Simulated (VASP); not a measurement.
# LiB108N108 (a cell with a defect) in VASP: single point with PBE

Aim: the single point of LiB108N108 (a cell with a defect) with PBE.

All numbers are computed with VASP 6.6.1; they aren't measurements. Logs are shortened: lines on timing, memory, paths and dates and some standing lists are left out, and cuts for length are marked.

## 1. The cell of the first run

The cell holds a defect, 217 atoms: a = 10.872 Å, b = 10.872 Å, c = 10.872 Å, α = 90.00°, β = 90.00°, γ = 90.00°.

## 2. Single point, PBE

INCAR

```
SYSTEM = LiB108N108
ALGO = Normal
EDIFF = 1E-6
ENCUT = 650
GGA = PE
GGA_COMPAT = .False.
ISIF = 2
ISMEAR = -1
LASPH = .True.
LCHARG = .False.
LREAL = Auto
LWAVE = .False.
NBANDS = 548
NCORE = 4
NELECT = 866.0
NELM = 120
PREC = Accurate
SIGMA = 0.01
```

KPOINTS

```
k-points
0
Gamma
  1 1 1
  0 0 0
```

POSCAR

```
LiB108N108
1.0
   10.8723311500      0.0000000000      0.0000000000
    0.0000000000      0.0000000000    -10.8723311500
    0.0000000000     10.8723311500      0.0000000000
B N Li
108 108 1
Direct
   -0.0000151761      0.0001792624     -0.0001013582
   -0.0000010117      0.1664893182      0.1663789462
    0.1666630620     -0.0001743876      0.1666132106
    0.1663091360      0.1665024708     -0.0000978631
    0.0003231138      0.0005778889      0.3333114996
   -0.0004470063      0.1669282305      0.5000157671
[... 209 lines left out ...]
    0.9166626607      0.9169763929      0.9166587057
    0.5294099233      0.6370650327      0.3630135015
```

Potentials or basis: VASP PAW PBE potentials, release 64 (B, N, Li_sv).

Started as:

```sh
$ cat potpaw_PBE.64/B/POTCAR potpaw_PBE.64/N/POTCAR potpaw_PBE.64/Li_sv/POTCAR > POTCAR
$ mpirun -np 4 vasp_gam > vasp.out
```

OUTCAR:

```text
SYSTEM = LiB108N108
   EDIFF = 1E-6
   ENCUT = 650
   GGA = PE
   ISIF = 2
   ISMEAR = -1
   LASPH = .True.
   LREAL = Auto
   NELECT = 866.0
   NELM = 120
   PREC = Accurate

 ion  position               nearest neighbor table
   1  1.000  0.000  1.000- 117 1.57 183 1.57 216 1.57 134 1.57
   2  1.000  0.166  0.166- 183 1.57 110 1.57 184 1.57 109 1.57
   3  0.167  1.000  0.167- 111 1.57 134 1.57 109 1.57 136 1.58
   4  0.166  0.167  1.000- 117 1.57 120 1.57 110 1.57 111 1.57
   5  0.000  0.001  0.333- 109 1.56 208 1.57 138 1.57 187 1.57
   6  1.000  0.167  0.500- 114 1.56 187 1.56 113 1.57 188 1.57
[... 47 lines left out ...]
  54  0.330  0.497  0.503- 162 1.53 128 1.56 127 1.56 161 1.56
  55  0.499  0.332  0.501- 152 1.56 150 1.57 161 1.57 163 1.58
  56  0.496  0.485  0.330- 157 1.48 163 1.53 162 1.71 160 1.71 217 1.73
  57  0.332  0.333  0.667- 154 1.57 131 1.57 116 1.57 161 1.57
  58  0.332  0.500  0.834- 132 1.57 165 1.57 131 1.57 166 1.57
  59  0.499  0.333  0.833- 154 1.57 156 1.57 165 1.57 167 1.57
  60  0.499  0.499  0.668- 167 1.56 166 1.57 161 1.57 164 1.58
  61  0.333  0.667  1.000- 132 1.57 135 1.57 177 1.57 158 1.57
  62  0.333  0.833  0.167- 136 1.57 135 1.57 170 1.57 169 1.61
  63  0.501  0.666  0.163- 171 1.56 158 1.56 160 1.59 169 1.59 217 2.21
  64  0.500  0.834  1.000- 180 1.57 170 1.57 177 1.57 171 1.57
  65  0.330  0.666  0.334- 139 1.56 124 1.56 162 1.59 169 1.59 217 2.21
  66  0.332  0.835  0.501- 140 1.56 139 1.57 174 1.57 173 1.58
  67  0.496  0.670  0.515- 173 1.48 164 1.53 162 1.71 175 1.71 217 1.73
  68  0.501  0.837  0.334- 172 1.56 174 1.56 175 1.59 169 1.59 217 2.21
  69  0.331  0.667  0.669- 143 1.55 166 1.57 128 1.57 173 1.58
  70  0.333  0.834  0.834- 144 1.56 177 1.57 178 1.57 143 1.57
  71  0.500  0.667  0.834- 177 1.57 168 1.57 179 1.57 166 1.57
  72  0.500  0.836  0.669- 178 1.55 179 1.57 176 1.57 173 1.58
  73  0.667  0.000  1.000- 189 1.57 180 1.57 147 1.57 206 1.57
  74  0.667  0.166  0.166- 147 1.57 181 1.57 182 1.57 148 1.57
[... 24 lines left out ...]
  99  0.836  0.667  0.164- 207 1.55 196 1.57 194 1.57 205 1.58
 100  0.834  0.834  1.000- 216 1.56 213 1.57 206 1.57 207 1.57
 101  0.682  0.670  0.330- 205 1.48 198 1.53 160 1.71 175 1.71 217 1.73
 102  0.669  0.837  0.503- 175 1.53 176 1.56 210 1.56 209 1.56
 103  0.835  0.668  0.501- 200 1.56 211 1.57 209 1.57 198 1.58
 104  0.836  0.836  0.334- 208 1.55 211 1.57 210 1.57 205 1.58
 105  0.667  0.668  0.668- 202 1.56 179 1.57 209 1.57 164 1.58
 106  0.667  0.834  0.834- 180 1.57 213 1.57 214 1.57 179 1.57
 107  0.834  0.667  0.833- 215 1.57 204 1.57 213 1.57 202 1.57
[... 50 lines left out ...]
 158  0.416  0.583  0.083-  63 1.56  50 1.57  61 1.57  52 1.57
 159  0.583  0.415  0.082-  86 1.56  85 1.56  52 1.57  51 1.57
 160  0.587  0.579  0.243-  86 1.53 217 1.58  63 1.59 101 1.71  56 1.71
 161  0.416  0.416  0.584-  54 1.56  57 1.57  60 1.57  55 1.57
 162  0.409  0.579  0.421-  54 1.53 217 1.58  65 1.59  67 1.71  56 1.71
 163  0.582  0.415  0.416-  56 1.53  89 1.58  55 1.58  90 1.59
 164  0.582  0.584  0.585-  67 1.53 105 1.58  60 1.58  90 1.59
 165  0.416  0.416  0.917-  52 1.56  58 1.57  59 1.57  49 1.57
 166  0.416  0.583  0.751-  60 1.57  69 1.57  58 1.57  71 1.57
 167  0.583  0.417  0.750-  60 1.56  93 1.57  94 1.57  59 1.57
 168  0.583  0.583  0.917-  71 1.57  94 1.57  52 1.57  97 1.57
 169  0.419  0.748  0.252-  68 1.59  63 1.59  65 1.59  62 1.61 217 2.08
 170  0.417  0.916  0.084-  62 1.57  64 1.57  39 1.57  37 1.58
 171  0.584  0.750  0.083-  63 1.56  98 1.57  64 1.57  97 1.57
 172  0.584  0.917  0.250-  68 1.56  98 1.57  39 1.57  77 1.57
 173  0.414  0.752  0.587-  67 1.48  72 1.58  69 1.58  66 1.58
 174  0.416  0.917  0.417-  68 1.56  66 1.57  41 1.57  43 1.57
 175  0.587  0.757  0.421- 102 1.53 217 1.58  68 1.59 101 1.71  67 1.71
 176  0.583  0.918  0.585- 102 1.56  81 1.56  43 1.57  72 1.57
 177  0.416  0.750  0.917-  71 1.57  61 1.57  64 1.57  70 1.57
 178  0.416  0.917  0.751-  72 1.55  47 1.57  70 1.57  45 1.57
 179  0.583  0.751  0.751- 105 1.57  72 1.57 106 1.57  71 1.57
 180  0.583  0.917  0.917-  64 1.57 106 1.57  73 1.57  47 1.57
 181  0.750  0.083  0.250-  77 1.56  74 1.57  80 1.57  75 1.57
[... 33 lines left out ...]
 215  0.917  0.750  0.750- 108 1.57  33 1.57 107 1.57  34 1.57
 216  0.917  0.917  0.917- 100 1.56  34 1.57   1 1.57  83 1.57
 217  0.529  0.637  0.363- 175 1.58 160 1.58 162 1.58 101 1.73  67 1.73  56 1.73 169 2.08  65 2.21
                            68 2.21  63 2.21

  LATTYP: Found a simple cubic cell.
 ALAT       =    10.8723311500

  Lattice vectors:

 A1 = (  10.8723311500,   0.0000000000,   0.0000000000)
 A2 = (   0.0000000000,   0.0000000000, -10.8723311500)
 A3 = (   0.0000000000,  10.8723311500,   0.0000000000)

Analysis of symmetry for initial positions (statically):
=====================================================================
 Subroutine PRICEL returns:
 Original cell was already a primitive cell.

 Routine SETGRP: Setting up the symmetry group for a
 simple cubic supercell.

 Subroutine GETGRP returns: Found  1 space group operations
 (whereof  1 operations were pure point group operations)
 out of a pool of 48 trial point group operations.

The static configuration has the point symmetry C_1 .

Analysis of symmetry for dynamics (positions and initial velocities):
=====================================================================
 Subroutine PRICEL returns:
 Original cell was already a primitive cell.

 Routine SETGRP: Setting up the symmetry group for a
 simple cubic supercell.

 Subroutine GETGRP returns: Found  1 space group operations
 (whereof  1 operations were pure point group operations)
 out of a pool of 48 trial point group operations.

The dynamic configuration has the point symmetry C_1 .

 Subroutine INISYM returns: Found  1 space group operations
 (whereof  1 operations are pure point group operations),
 and found     1 'primitive' translations

----------------------------------------------------------------------------------------

                                     Primitive cell

  volume of cell :    1285.1920

  direct lattice vectors                    reciprocal lattice vectors
    10.872331150  0.000000000  0.000000000     0.091976595  0.000000000  0.000000000
     0.000000000  0.000000000-10.872331150     0.000000000  0.000000000 -0.091976595
     0.000000000 10.872331150  0.000000000     0.000000000  0.091976595  0.000000000

  length of vectors
    10.872331150 10.872331150 10.872331150     0.091976595  0.091976595  0.091976595

  position of ions in fractional coordinates (direct lattice)
     0.999984824  0.000179262  0.999898642
     0.999998988  0.166489318  0.166378946
     0.166663062  0.999825612  0.166613211
     0.166309136  0.166502471  0.999902137
     0.000323114  0.000577889  0.333311500
     0.999552994  0.166928230  0.500015767
[... 126 lines left out ...]
     0.083400789  0.750043104  0.250034695
     0.083514748  0.916683815  0.083394075
   k-points           NKPTS =      1   k-points in BZ     NKDIM =      1   number of bands    NBANDS=    548
   number of dos      NEDOS =    301   number of ions     NIONS =    217
   total plane-waves  NPLWV = 729000
   dimension x,y,z NGX =    90 NGY =   90 NGZ =   90
   dimension x,y,z NGXF=   180 NGYF=  180 NGZF=  180
   ions per type =             108 108   1
   NGX,Y,Z   is equivalent  to a cutoff of  13.76, 13.76, 13.76 a.u.
   NGXF,Y,Z  is equivalent  to a cutoff of  27.52, 27.52, 27.52 a.u.
 SYSTEM =  LiB108N108
   PREC   = accura    normal or accurate (medium, high low for compatibility)
   ISTART =      0    job   : 0-new  1-cont  2-samecut
   ICHARG =      2    charge: 1-file 2-atom 10-const
   ISPIN  =      1    spin polarized calculation?
   LNONCOLLINEAR =      F non collinear calculations
   LSORBIT =      F    spin-orbit coupling
   LASPH  =      T    aspherical Exc in radial PAW
   ENCUT  =  650.0 eV  47.77 Ry    6.91 a.u.  22.60 22.60 22.60*2*pi/ulx,y,z
   NELM   =    120;   NELMIN=  2; NELMDL= -5     # of ELM steps
   EDIFF  = 0.1E-05   stopping-criterion for ELM
   LREAL  =      T    real-space projection
   EDIFFG = 0.1E-04   stopping-criterion for IOM
   NSW    =      0    number of steps for IOM
   IBRION =     -1    ionic relax: 0-MD 1-quasi-New 2-CG
   NFREE  =      0    steps in history (QN), initial steepest desc. (CG)
   ISIF   =      2    stress and relaxation
   ISYM   =      2    0-nonsym 1-usesym 2-fastsym
   POTIM  = 0.5000    time-step for ionic-motion
   TEBEG  =    0.0;   TEEND  =   0.0 temperature during run
   PSTRESS=    0.0 pullay stress
   NELECT =     866.0000    total number of electrons
   NUPDOWN=      -1.0000    fix difference up-down
   EMIN   =  10.00;   EMAX   =-10.00  energy-range for DOS
   EFERMI =   0.00;   METHOD = LEGACY
   ISMEAR =    -1;   SIGMA  =   0.01  broadening in eV -4-tet -1-fermi 0-gaus
   EFERMI_NEDOS =   21; number of points for ismear=-14 and -15
   IALGO  =     38    algorithm
   IMIX   =      4    mixing-type and parameters
     AMIX     =   0.40;   BMIX     =  1.00
     AMIX_MAG =   1.60;   BMIX_MAG =  1.00
  volume/ion in A,a.u.               =       5.92        39.97
  Fermi-wavevector in a.u.,A,eV,Ry     =   1.435241  2.712212 28.026863  2.059916
  Thomas-Fermi vector in A             =   2.554561
   LORBIT       =      0    0 simple, 1 ext, 2 COOP (PROOUT), +10 PAW based schemes
   GGA     = PE    functional components
   LHFCALC =     F    Hartree Fock is set to
   AEXX    =    0.0000 exact exchange contribution
   IVDW    =     0    specifies the selected vdW correction
   LEPSILON=     F    determine dielectric tensor
   LRPA    =     F    only Hartree local field effects (RPA)
 non-spin polarized calculation
  energy-cutoff  :      650.00
  volume of cell :     1285.19
 maximum number of plane-waves:     24245
 NGX is ok and might be reduce to    90

 number of electron     865.9999769 magnetization

 Free energy of the ion-electron system (eV)
  ---------------------------------------------------
  ext. energy  EPLUGINS =         0.00000000
  ---------------------------------------------------
  free energy    TOTEN  =     -1890.48180045 eV

  energy without entropy =    -1890.48180045  energy(sigma->0) =    -1890.48180045

 E-fermi :   7.6855     XC(G=0): -12.7917

 val. band max:        7.3509076200   @ k =   0.0000   0.0000   0.0000
 cond. band min:      11.7321098423   @ k =   0.0000   0.0000   0.0000
 fundamental gap:      4.3812022223
 Fermi energy:         7.6854837310

 k-point     1 :       0.0000    0.0000    0.0000
  band No.  band energies     occupation
      1     -37.9599      2.00000
      2     -12.8002      2.00000
      3     -11.9574      2.00000
      4     -11.9573      2.00000
      5     -11.9165      2.00000
      6     -11.9012      2.00000
[... 437 lines left out ...]
    444      14.5101      0.00000
    445      14.5122      0.00000
 [bands above 445 left out]

------------------------ aborting loop because EDIFF is reached ----------------------------------------

  FORCE on cell =-STRESS in cart. coord.  units (eV):
  Direction    XX          YY          ZZ          XY          YZ          ZX
  --------------------------------------------------------------------------------------
  -------------------------------------------------------------------------------------
  Total        4.9282034      4.9253081      4.9198687     -4.7520854     -4.7444690     -4.7385837
  in kB        6.1437168      6.1401075      6.1333265     -5.9241603     -5.9146653     -5.9073285
  external PRESSURE =       6.1390502 kB  Pullay stress =       0.0000000 kB

 VOLUME and BASIS-vectors are now :
 -----------------------------------------------------------------------------
  energy-cutoff  :      650.00
  volume of cell :     1285.19
      direct lattice vectors                 reciprocal lattice vectors
    10.872331150  0.000000000  0.000000000     0.091976595  0.000000000  0.000000000
     0.000000000  0.000000000-10.872331150     0.000000000  0.000000000 -0.091976595
     0.000000000 10.872331150  0.000000000     0.000000000  0.091976595  0.000000000

 POSITION                                       TOTAL-FORCE (eV/Angst)
 -----------------------------------------------------------------------------------
     10.87217     10.87123     -0.00195         0.000345      0.001179      0.000738
     10.87232      1.80893     -1.81013         0.002206      0.003883      0.000770
      1.81202      1.81147    -10.87044        -0.001768      0.000037     -0.001308
      1.80817     10.87127     -1.81027         0.002636      0.002636     -0.000305
      0.00351      3.62387     -0.00628        -0.001993      0.005436      0.005323
     10.86747      5.43634     -1.81490         0.003741      0.005850      0.003012
[... 209 lines left out ...]
      9.96626      9.96622     -9.96967         0.000382      0.003595      0.000290
      5.75592      3.94680     -6.92638        -1.398097     -1.400219     -1.386166
 -----------------------------------------------------------------------------------
    total drift:                                0.039485     -0.003323      0.020140

  FREE ENERGIE OF THE ION-ELECTRON SYSTEM (eV)
  ---------------------------------------------------
  free  energy   TOTEN  =     -1890.4818004534 eV

  energy  without entropy=    -1890.4818004534  energy(sigma->0) =    -1890.48180045
```

Run time: 6.3 min. Hardware: 4 MPI ranks of AMD EPYC 7R13 (Zen 3), shared host; peak memory 0.49 GiB.

Results:

- Free energy: -1890.4818 eV
- Largest force: 2.416 eV/Å

Caveat: the k points lie up to 0.58 Å⁻¹ apart; the cell carries a net charge on a neutralising background, which shifts energy and pressure; the cell is charged against a uniform background, so pressure and absolute levels hang on convention.
